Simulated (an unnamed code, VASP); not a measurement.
Bi in VASP and in the unnamed code

INCAR

```
SYSTEM = Bi
ALGO = Normal ; EDIFF = 1E-6
ENCUT = 520 ; GGA = PE
ISIF = 2 ; ISMEAR = -1
LASPH = .True. ; LCHARG = .False.
LREAL = .False. ; LWAVE = .False.
NBANDS = 22 ; NELM = 100
PREC = Accurate ; SIGMA = 0.03
```

Contents of KPOINTS:

```
k-points
0
Gamma
  11 11 11
  0 0 0
```

POSCAR

```
Bi
1.0
    2.2275396848      1.2860706367      3.9540000000
   -2.2275396848      1.2860706367      3.9540000000
    0.0000000000     -2.5721412733      3.9540000000
Bi
2
Direct
    0.2338900000      0.2338900000      0.2338900000
    0.7661100000      0.7661100000      0.7661100000
```

Input for the unnamed code:

```yaml
crystal:
  lattice:
    - [2.2275396848, 1.2860706367, 3.954]
    - [-2.2275396848, 1.2860706367, 3.954]
    - [0.0, -2.5721412733, 3.954]
  atoms:
    - { symbol: Bi, position: [0.23389, 0.23389, 0.23389] }
    - { symbol: Bi, position: [0.76611, 0.76611, 0.76611] }
kpoints:
  mp_grid: { grid: [11, 11, 11] }
  band_path:
    path:
      - [0.0, 0.0, 0.0]
      - [0.5, 0.5, 0.5]
      - [0.7628047669, 0.2371952331, 0.5]
      - [0.5, -0.2371952331, 0.2371952331]
      - [0.5, 0.0, 0.0]
      - [0.0, 0.0, 0.0]
      - [0.3685976165, -0.3685976165, 0.0]
      - [0.6314023835, 0.0, 0.3685976165]
      - [0.5, 0.0, 0.5]
    npoints: 5
scf:
  occupations: { method: fermi_dirac, width: 0.03 }
hamiltonian:
  xc: pbe
  pseudopotentials: { kind: all_electron, lapw: { basis_error: 0.00025 } }
output:
  forces: true
  stress: true
  eigenvalues: true
```

Change from the starting cell: equal xx and yy strain of -2 %.

Alike in both runs: task single point; functional PBE; k mesh 11 × 11 × 11; occupations fermi-dirac, width 0.03 eV; no spin polarisation.

```csv
,VASP,unnamed code
version,VASP 6.6.1,unnamed code
potentials or method,"VASP PAW PBE potentials, release 64 (Bi_d), cutoff 520 eV","all-electron LAPW, scalar-relativistic"
```

|  | VASP | unnamed code | unnamed code less VASP |
| --- | --- | --- | --- |
| pressure (GPa) | 4.1 | 4.2 | +0.07 |
| traceless stress, the component that is largest in VASP (GPa) | -0.53 | -0.53 | -0.001 |
| rms of the force components (eV/Å) | 0.218 | 0.213 | -0.0042 |

Atom by atom the forces differ by 0.004 eV/Å (rms over components). The unnamed code ran all-electron here, and VASP with PAW potentials.

Neither program's run includes spin-orbit coupling.

Run times:

- unnamed code: 45 s of wall time on 1 thread of an Intel Xeon 6975P-C (Granite Rapids), started by `dft run input.yaml --threads 1 --pin off --max-ram 3072MiB --backend cpu --events-out ev --progress --plain --runs-dir out`.

Each time is that of a single run on a shared host, so it is rough. A time includes anything else that the run computed. The unnamed code was a development build. These times show the scale of the cost.
